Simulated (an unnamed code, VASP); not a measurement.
One calculation of C, two programs

Contents of INCAR:

```
  ALGO = Normal
  EDIFF = 1E-6
  ENCUT = 520
  ISIF = 2
  ISMEAR = 0
  LASPH = T
  LCHARG = F
  LREAL = F
  LWAVE = F
  NBANDS = 11
  NELM = 100
  PREC = Accurate
  SIGMA = 0.03
```

Contents of KPOINTS:

```
k-points
0
Gamma
  16 16 16
```

The input POSCAR:

```
C
1.0
    0.0000000000      2.1166507492      3.3597492418
    1.2227846677      0.0000000000      3.3597492418
    1.2227846677      2.1166507492      0.0000000000
C
2
Direct
    0.1667065656      0.8332934344      0.1667065656
    0.8332934344      0.1667065656      0.8332934344
```

Input for the unnamed code:

```yaml
crystal:
  lattice:
    - [0.0, 2.1166507492, 3.3597492418]
    - [1.2227846677, 0.0, 3.3597492418]
    - [1.2227846677, 2.1166507492, 0.0]
  atoms:
    - { symbol: C, position: [0.1667065656, 0.8332934344, 0.1667065656] }
    - { symbol: C, position: [0.8332934344, 0.1667065656, 0.8332934344] }
basis:
  ecutwfc: 420
kpoints:
  mp_grid: { grid: [16, 16, 16] }
hamiltonian:
  xc: lda
scf:
  occupations: { method: gaussian, width: 0.03 }
output:
  forces: true
  stress: true
  eigenvalues: true
  write_density: true
  write_potential: true
  elf: true
  volumetric_format: npy
```

Alike in both runs: task single point; functional LDA; k mesh 16 × 16 × 16; occupations gaussian, width 0.03 eV; no spin polarisation.

```csv
,VASP,unnamed code
version,VASP 6.6.1,unnamed code
potentials or method,"VASP PAW LDA potentials, release 64 (C)","scalar-relativistic, plane waves, PAW"
plane-wave cutoff (eV),520,420
valence electrons in the cell,8,8
```

```tsv
	VASP	unnamed code	unnamed code less VASP
gap on the k mesh at the Fermi level (eV)	0.21	0.21	+0.003
least direct gap on the mesh (eV)	0.25	0.26	+0.003
pressure (GPa)	0.8	0.0	-0.81
traceless stress, the component that is largest in VASP (GPa)	-0.81	0.12	+0.926
rms of the force components (eV/Å)	0.014	0.014	-0.0001
```

LDA's correlation is that of Perdew and Zunger in VASP and of Perdew and Wang (1992) in the unnamed code. Atom by atom the forces differ by 0.000 eV/Å (rms over components).

Run times:

|  | unnamed code | VASP |
| --- | --- | --- |
| wall time | 7.1 s | not given |
| run on | 1 thread | 1 core |
| processor | Arm Neoverse V2 | Intel Xeon Platinum 8559C (Emerald Rapids) |
| launch command | `dft run input.yaml --threads 1 --pin off --max-ram 2560MiB --backend cpu --events-out ev --progress --plain --runs-dir out` | `mpirun -np 1 vasp_std > vasp.out` |

Each run was timed once on a shared host, so it is rough. A run may also have computed things that aren't shown. The unnamed code was a development build. These times show the scale of the cost.
